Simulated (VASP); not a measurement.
# Pd in VASP: a series of runs

Runs on Pd. Level: PBE. Tasks: single point.

Program: VASP 6.6.1. These are calculated values, not measurements. Logs are shortened: lines on timing, memory, paths and dates and some standing lists are left out, and cuts for length are marked.

### Step 1. The cell of the first run

Symmetry: Fm-3m, No. 225, cubic system. Conventional cell: a = 3.937 Å, b = 3.937 Å, c = 3.937 Å, α = 90.00°, β = 90.00°, γ = 90.00°. Within 3.7 Å of Pd (site symmetry m-3m) lie 12 Pd at 2.78 Å.

### Step 2. Single point, PBE (strained)

INCAR reads:

```
  PREC = Accurate
  ENCUT = 520
  EDIFF = 1E-6
  ISMEAR = 0
  SIGMA = 0.1
  LREAL = F
  LASPH = T
  NELM = 100
  ALGO = Fast
  ISIF = 2
  LWAVE = F
  LCHARG = F
  GGA = PE
  NBANDS = 11
```

KPOINTS reads:

```
Automatic mesh
0
Gamma
  18 18 18
```

POSCAR reads:

```
Pd
1.0
    0.0000000000      1.9687250250      1.9687250250
    1.9687250250      0.0000000000      1.9687250250
    1.9687250250      1.9687250250      0.0000000000
Pd
1
Direct
    0.0000000000      0.0000000000      0.0000000000
```

Potentials or basis: VASP PAW PBE potentials, release 64 (Pd).

Launch:

```console
$ cat potpaw_PBE.64/Pd/POTCAR > POTCAR
$ mpirun -np 1 vasp_std > vasp.out
```

OUTCAR:

```text
PREC = Accurate
   ENCUT = 520
   EDIFF = 1E-6
   ISMEAR = 0
   LREAL = F
   LASPH = T
   NELM = 100
   ISIF = 2
   GGA = PE

 ion  position               nearest neighbor table
   1  0.000  0.000  0.000-

  LATTYP: Found a face centered cubic cell.
 ALAT       =     3.9374500500

  Lattice vectors:

 A1 = (   0.0000000000,   1.9687250250,   1.9687250250)
 A2 = (   1.9687250250,   0.0000000000,   1.9687250250)
 A3 = (   1.9687250250,   1.9687250250,   0.0000000000)

Analysis of symmetry for initial positions (statically):
=====================================================================
 Subroutine PRICEL returns:
 Original cell was already a primitive cell.

 Routine SETGRP: Setting up the symmetry group for a
 face centered cubic supercell.

 Subroutine GETGRP returns: Found 48 space group operations
 (whereof 48 operations were pure point group operations)
 out of a pool of 48 trial point group operations.

The static configuration has the point symmetry O_h .

Analysis of symmetry for dynamics (positions and initial velocities):
=====================================================================
 Subroutine PRICEL returns:
 Original cell was already a primitive cell.

 Routine SETGRP: Setting up the symmetry group for a
 face centered cubic supercell.

 Subroutine GETGRP returns: Found 48 space group operations
 (whereof 48 operations were pure point group operations)
 out of a pool of 48 trial point group operations.

The dynamic configuration has the point symmetry O_h .

 Subroutine INISYM returns: Found 48 space group operations
 (whereof 48 operations are pure point group operations),
 and found     1 'primitive' translations

----------------------------------------------------------------------------------------

                                     Primitive cell

  volume of cell :      15.2611

  direct lattice vectors                    reciprocal lattice vectors
     0.000000000  1.968725025  1.968725025    -0.253971476  0.253971476  0.253971476
     1.968725025  0.000000000  1.968725025     0.253971476 -0.253971476  0.253971476
     1.968725025  1.968725025  0.000000000     0.253971476  0.253971476 -0.253971476

  length of vectors
     2.784197631  2.784197631  2.784197631     0.439891500  0.439891500  0.439891500

  position of ions in fractional coordinates (direct lattice)
     0.000000000  0.000000000  0.000000000
[... 81 lines left out ...]
   NFREE  =      0    steps in history (QN), initial steepest desc. (CG)
   ISIF   =      2    stress and relaxation
   ISYM   =      2    0-nonsym 1-usesym 2-fastsym
   POTIM  = 0.5000    time-step for ionic-motion
   TEBEG  =    0.0;   TEEND  =   0.0 temperature during run
   PSTRESS=    0.0 pullay stress
   NELECT =      10.0000    total number of electrons
   NUPDOWN=      -1.0000    fix difference up-down
   EMIN   =  10.00;   EMAX   =-10.00  energy-range for DOS
   EFERMI =   0.00;   METHOD = LEGACY
   ISMEAR =     0;   SIGMA  =   0.10  broadening in eV -4-tet -1-fermi 0-gaus
   EFERMI_NEDOS =   21; number of points for ismear=-14 and -15
   IALGO  =     68    algorithm
   IMIX   =      4    mixing-type and parameters
     AMIX     =   0.40;   BMIX     =  1.00
     AMIX_MAG =   1.60;   BMIX_MAG =  1.00
  volume/ion in A,a.u.               =      15.26       102.99
  Fermi-wavevector in a.u.,A,eV,Ry     =   1.421935  2.687068 27.509611  2.021899
  Thomas-Fermi vector in A             =   2.542692
   LORBIT       =      0    0 simple, 1 ext, 2 COOP (PROOUT), +10 PAW based schemes
   GGA     = PE    functional components
   LHFCALC =     F    Hartree Fock is set to
   AEXX    =    0.0000 exact exchange contribution
   IVDW    =     0    specifies the selected vdW correction
   LEPSILON=     F    determine dielectric tensor
   LRPA    =     F    only Hartree local field effects (RPA)
 non-spin polarized calculation
 RMM-DIIS sequential band-by-band and
 Gauss-broadening in eV      SIGMA  =   0.10
  energy-cutoff  :      520.00
  volume of cell :       15.26
 maximum number of plane-waves:       424
 NGX is ok and might be reduce to    24

 number of electron      10.0000000 magnetization

 Free energy of the ion-electron system (eV)
  ---------------------------------------------------
  ext. energy  EPLUGINS =         0.00000000
  ---------------------------------------------------
  free energy    TOTEN  =        -5.22594217 eV

  energy without entropy =       -5.21376736  energy(sigma->0) =       -5.21985476

 E-fermi :   9.2124     XC(G=0): -12.9734

 val. band max:        9.2111289640   @ k =  -0.4444   0.3889   0.1111
 cond. band min:       9.2185616763   @ k =  -0.3889   0.3889   0.0556
 fundamental gap:      0.0074327123
 Fermi energy:         9.2123850302

 k-point     1 :       0.0000    0.0000    0.0000
  band No.  band energies     occupation
      1       2.3396      2.00000
      2       6.5291      2.00000
      3       6.5291      2.00000
      4       6.5291      2.00000
      5       8.0522      2.00000
      6       8.0522      2.00000
      7      26.3889      0.00000
      8      30.9729      0.00000
      9      30.9729      0.00000
     10      30.9729      0.00000
     11      36.0551      0.00000
[... 309 lines left out ...]
 k-point    24 :      -0.2222    0.0556    0.0000
  band No.  band energies     occupation
      1       4.0147      2.00000
      2       6.3228      2.00000
      3       6.8390      2.00000
      4       6.8704      2.00000
      5       7.9431      2.00000
      6       8.4398      2.00000
      7      23.8637      0.00000
      8      27.3369      0.00000
      9      31.0186      0.00000
     10      33.4793      0.00000
     11      33.7956      0.00000

 [... further k-points ...]

------------------------ aborting loop because EDIFF is reached ----------------------------------------

  FORCE on cell =-STRESS in cart. coord.  units (eV):
  Direction    XX          YY          ZZ          XY          YZ          ZX
  --------------------------------------------------------------------------------------
  -------------------------------------------------------------------------------------
  Total        0.0394283      0.0394283      0.0394283     -0.0000000      0.0000000     -0.0000000
  in kB        4.1393664      4.1393664      4.1393664     -0.0000000      0.0000000     -0.0000000
  external PRESSURE =       4.1393664 kB  Pullay stress =       0.0000000 kB

 VOLUME and BASIS-vectors are now :
 -----------------------------------------------------------------------------
  energy-cutoff  :      520.00
  volume of cell :       15.26
      direct lattice vectors                 reciprocal lattice vectors
     0.000000000  1.968725025  1.968725025    -0.253971476  0.253971476  0.253971476
     1.968725025  0.000000000  1.968725025     0.253971476 -0.253971476  0.253971476
     1.968725025  1.968725025  0.000000000     0.253971476  0.253971476 -0.253971476

 POSITION                                       TOTAL-FORCE (eV/Angst)
 -----------------------------------------------------------------------------------
      0.00000      0.00000      0.00000         0.000000     -0.000000     -0.000000
 -----------------------------------------------------------------------------------
    total drift:                               -0.000000      0.000000     -0.000000

  FREE ENERGIE OF THE ION-ELECTRON SYSTEM (eV)
  ---------------------------------------------------
  free  energy   TOTEN  =        -5.2259421702 eV

  energy  without entropy=       -5.2137673556  energy(sigma->0) =       -5.21985476
```

stdout:

```text
POSCAR found type information on POSCAR Pd
 POSCAR found :  1 types and       1 ions
 scaLAPACK will be used
 LDA part: xc-table for (Slater+PW92), standard interpolation
 POSCAR, INCAR and KPOINTS ok, starting setup
 FFT: planning ... GRIDC
 FFT: planning ... GRID_SOFT
 FFT: planning ... GRID
 WAVECAR not read
 entering main loop
```

It took 10 s on 1 thread of Intel Xeon 6975P-C (Granite Rapids), shared host; peak memory 0.16 GiB.

What came out:

```yaml
Free_energy: -5.2259 eV
Pressure: 0.4 GPa
Band_gap_on_the_k_mesh: zero (bands 5 and 6 overlap by 1.49 eV)
```

Caveat: the cell differs from its parent crystal (strained).

### Step 3. Single point, PBE (strained)

INCAR reads:

```
SYSTEM = Pd
PREC = Accurate ; ENCUT = 520
EDIFF = 1E-6 ; ISMEAR = 0
SIGMA = 0.1 ; LREAL = .FALSE.
LASPH = .TRUE. ; NELM = 80
ALGO = Normal ; ISIF = 2
LWAVE = .FALSE. ; LCHARG = .FALSE.
GGA = PE ; NBANDS = 11
```

KPOINTS reads:

```
regular mesh
0
G
  18 18 18
  0 0 0
```

POSCAR reads:

```
Pd
1.0
    0.0000000000      2.0028191220      2.0028191220
    2.0028191220      0.0000000000      2.0028191220
    2.0028191220      2.0028191220      0.0000000000
Pd
1
Direct
    0.0000000000      0.0000000000      0.0000000000
```

Potentials or basis: VASP PAW PBE potentials, release 64 (Pd).

Launch:

```console
$ cat potpaw_PBE.64/Pd/POTCAR > POTCAR
$ mpirun -np 1 vasp_std > vasp.out
```

OUTCAR:

```text
SYSTEM = Pd
   PREC = Accurate
   ENCUT = 520
   EDIFF = 1E-6
   ISMEAR = 0
   LREAL = .FALSE.
   LASPH = .TRUE.
   NELM = 80
   ISIF = 2
   GGA = PE

 ion  position               nearest neighbor table
   1  0.000  0.000  0.000-

  LATTYP: Found a face centered cubic cell.
 ALAT       =     4.0056382440

  Lattice vectors:

 A1 = (   0.0000000000,   2.0028191220,   2.0028191220)
 A2 = (   2.0028191220,   0.0000000000,   2.0028191220)
 A3 = (   2.0028191220,   2.0028191220,   0.0000000000)

Analysis of symmetry for initial positions (statically):
=====================================================================
 Subroutine PRICEL returns:
 Original cell was already a primitive cell.

 Routine SETGRP: Setting up the symmetry group for a
 face centered cubic supercell.

 Subroutine GETGRP returns: Found 48 space group operations
 (whereof 48 operations were pure point group operations)
 out of a pool of 48 trial point group operations.

The static configuration has the point symmetry O_h .

Analysis of symmetry for dynamics (positions and initial velocities):
=====================================================================
 Subroutine PRICEL returns:
 Original cell was already a primitive cell.

 Routine SETGRP: Setting up the symmetry group for a
 face centered cubic supercell.

 Subroutine GETGRP returns: Found 48 space group operations
 (whereof 48 operations were pure point group operations)
 out of a pool of 48 trial point group operations.

The dynamic configuration has the point symmetry O_h .

 Subroutine INISYM returns: Found 48 space group operations
 (whereof 48 operations are pure point group operations),
 and found     1 'primitive' translations

----------------------------------------------------------------------------------------

                                     Primitive cell

  volume of cell :      16.0678

  direct lattice vectors                    reciprocal lattice vectors
[... 110 lines left out ...]
   GGA     = PE    functional components
   LHFCALC =     F    Hartree Fock is set to
   AEXX    =    0.0000 exact exchange contribution
   IVDW    =     0    specifies the selected vdW correction
   LEPSILON=     F    determine dielectric tensor
   LRPA    =     F    only Hartree local field effects (RPA)
 non-spin polarized calculation
 Gauss-broadening in eV      SIGMA  =   0.10
  energy-cutoff  :      520.00
  volume of cell :       16.07
 maximum number of plane-waves:       448
 NGX is ok and might be reduce to    24

 number of electron      10.0000001 magnetization

 Free energy of the ion-electron system (eV)
  ---------------------------------------------------
  ext. energy  EPLUGINS =         0.00000000
  ---------------------------------------------------
  free energy    TOTEN  =        -5.20766456 eV

  energy without entropy =       -5.19467172  energy(sigma->0) =       -5.20116814

 E-fermi :   8.3968     XC(G=0): -12.6572

 val. band max:        8.3939773916   @ k =  -0.4444   0.3889   0.1111
 cond. band min:       8.4003706819   @ k =  -0.3889   0.3889   0.0556
 fundamental gap:      0.0063932904
 Fermi energy:         8.3967571588

 k-point     1 :       0.0000    0.0000    0.0000
  band No.  band energies     occupation
      1       1.9081      2.00000
      2       5.9303      2.00000
      3       5.9303      2.00000
      4       5.9303      2.00000
      5       7.3296      2.00000
      6       7.3296      2.00000
      7      25.5207      0.00000
      8      29.8143      0.00000
      9      29.8143      0.00000
     10      29.8143      0.00000
     11      34.6033      0.00000
[... 309 lines left out ...]
 k-point    24 :      -0.2222    0.0556    0.0000
  band No.  band energies     occupation
      1       3.5299      2.00000
      2       5.7440      2.00000
      3       6.2190      2.00000
      4       6.2469      2.00000
      5       7.2343      2.00000
      6       7.6895      2.00000
      7      22.6170      0.00000
      8      26.3169      0.00000
      9      29.5932      0.00000
     10      32.1716      0.00000
     11      32.3547      0.00000

 [... further k-points ...]

------------------------ aborting loop because EDIFF is reached ----------------------------------------

  FORCE on cell =-STRESS in cart. coord.  units (eV):
  Direction    XX          YY          ZZ          XY          YZ          ZX
  --------------------------------------------------------------------------------------
  -------------------------------------------------------------------------------------
  Total       -0.7324831     -0.7324831     -0.7324831      0.0000000      0.0000000     -0.0000000
  in kB      -73.0386963    -73.0386963    -73.0386963      0.0000000      0.0000000     -0.0000000
  external PRESSURE =     -73.0386963 kB  Pullay stress =       0.0000000 kB

 VOLUME and BASIS-vectors are now :
 -----------------------------------------------------------------------------
  energy-cutoff  :      520.00
  volume of cell :       16.07
      direct lattice vectors                 reciprocal lattice vectors
     0.000000000  2.002819122  2.002819122    -0.249648106  0.249648106  0.249648106
     2.002819122  0.000000000  2.002819122     0.249648106 -0.249648106  0.249648106
     2.002819122  2.002819122  0.000000000     0.249648106  0.249648106 -0.249648106

 POSITION                                       TOTAL-FORCE (eV/Angst)
 -----------------------------------------------------------------------------------
      0.00000      0.00000      0.00000         0.000000      0.000000      0.000000
 -----------------------------------------------------------------------------------
    total drift:                               -0.000000      0.000000     -0.000000

  FREE ENERGIE OF THE ION-ELECTRON SYSTEM (eV)
  ---------------------------------------------------
  free  energy   TOTEN  =        -5.2076645574 eV

  energy  without entropy=       -5.1946717239  energy(sigma->0) =       -5.20116814
```

Wall time 9.4 s (1 thread of Intel Xeon 6975P-C (Granite Rapids), shared host); peak memory 0.16 GiB.

Results:

```
Free energy            : -5.2077 eV
Pressure               : -7.3 GPa
Band gap on the k mesh : zero (bands 5 and 6 overlap by 1.37 eV)
```

Levels at points of the mesh, in eV from the Fermi level:
```
           k point  band 3  band 4  band 5  band 6  band 7  band 8
(0.00, 0.00, 0.00)   -2.47   -2.47   -1.07   -1.07   17.12   21.42
(0.50, 0.00, 0.00)   -2.50   -0.03   -0.03    1.21    6.68   16.46
(0.50, 0.50, 0.00)   -0.05    0.25    0.25    3.37    9.92   12.75
```

Caveat: the cell differs from its parent crystal (strained); the cell stands under tension.

### Step 4. Single point, PBE (strained)

INCAR reads:

```
SYSTEM = Pd
  PREC = Accurate
  ENCUT = 520
  EDIFF = 1E-6
  ISMEAR = 0
  SIGMA = 0.1
  LREAL = .FALSE.
  LASPH = .TRUE.
  NELM = 100
  ALGO = Fast
  ISIF = 2
  LWAVE = .FALSE.
  LCHARG = .FALSE.
  GGA = PE
  NBANDS = 11
```

KPOINTS is that of step 3.

POSCAR reads:

```
Pd
1.0
    0.0000000000      2.0186311590      2.0186311590
    2.0186311590      0.0000000000      2.0186311590
    2.0186311590      2.0186311590      0.0000000000
Pd
1
Direct
    0.0000000000      0.0000000000      0.0000000000
```

Launch:

```console
$ cat potpaw_PBE.64/Pd/POTCAR > POTCAR
$ mpirun -np 1 vasp_std > vasp.out
```

Run time: 10 s. Hardware: 1 thread of Intel Xeon 6975P-C (Granite Rapids), shared host; peak memory 0.16 GiB.

The run converged. Its results:

```yaml
Free_energy: -5.1869 eV
Pressure: -10.0 GPa
Band_gap_on_the_k_mesh: zero (bands 5 and 6 overlap by 1.31 eV)
```

Levels at points of the mesh, in eV from the Fermi level:
```tsv
k point	band 1	band 2	band 3	band 4	band 5	band 6	band 7	band 8	band 9	band 10
(0.00, 0.00, 0.00)	-6.32	-2.37	-2.37	-2.37	-1.03	-1.03	17.09	21.25	21.25	21.25
(0.50, 0.00, 0.00)	-4.49	-2.41	-2.41	-0.03	-0.03	1.26	6.51	16.42	20.02	20.02
(0.50, 0.50, 0.00)	-4.52	-4.28	-0.05	0.23	0.23	3.38	9.70	12.62	12.62	20.02
```

Caveat: the cell differs from its parent crystal (strained); the cell stands under tension.

(Part 1 of 2 ends here.)
